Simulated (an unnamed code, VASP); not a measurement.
# One calculation of MgO, two programs

```
Mg O
1.0
     0.00000    2.10211    2.00751
     2.10211    0.00000    2.00751
     2.10211    2.10211    0.00000
Mg O
1 1
Direct
  0.00000 0.00000 0.00000
  0.50000 0.50000 0.50000
```

Change from the starting cell: strain -0.0450 x Voigt [0, 0, 1, 0, 0, 0], atoms carried along.

Alike in both runs: task single point; functional r2SCAN; k mesh 10 × 10 × 10; occupations gaussian, width 0.05 eV; no spin polarisation.

|  | VASP | unnamed code |
| --- | --- | --- |
| version | VASP 6.6.1 | unnamed code |
| potentials or method | VASP PAW PBE potentials, release 64 (Mg_sv, O) | scalar-relativistic, plane waves, PAW |
| plane-wave cutoff (eV) | 920 | 500 |
| valence electrons in the cell | 16 | 16 |

The unnamed code gave:

```
gap on the k mesh at the Fermi level (eV)                     : 6.12
least direct gap on the mesh (eV)                             : 6.12
pressure (GPa)                                                : 9.3
traceless stress, the component that is largest in VASP (GPa) : 9.26
```

**Question.** Estimate VASP's values.

**Answer.** gap on the k mesh at the Fermi level (eV): 6.13; least direct gap on the mesh (eV): 6.13; pressure (GPa): 9.8; traceless stress, the component that is largest in VASP (GPa): 9.48.

VASP's potentials were made for PBE, not for r2SCAN.

Time and hardware:

- unnamed code: 3.2 s of wall time on 1 thread of an Arm Neoverse V1, started by `dft run input.yaml --threads 1 --pin off --max-ram 2560MiB --backend cpu --events-out ev --progress --plain --runs-dir out`.

Each time is that of a single run on a host shared with other jobs, which can slow it. A run may also have computed things that aren't shown. The unnamed code was a development build.
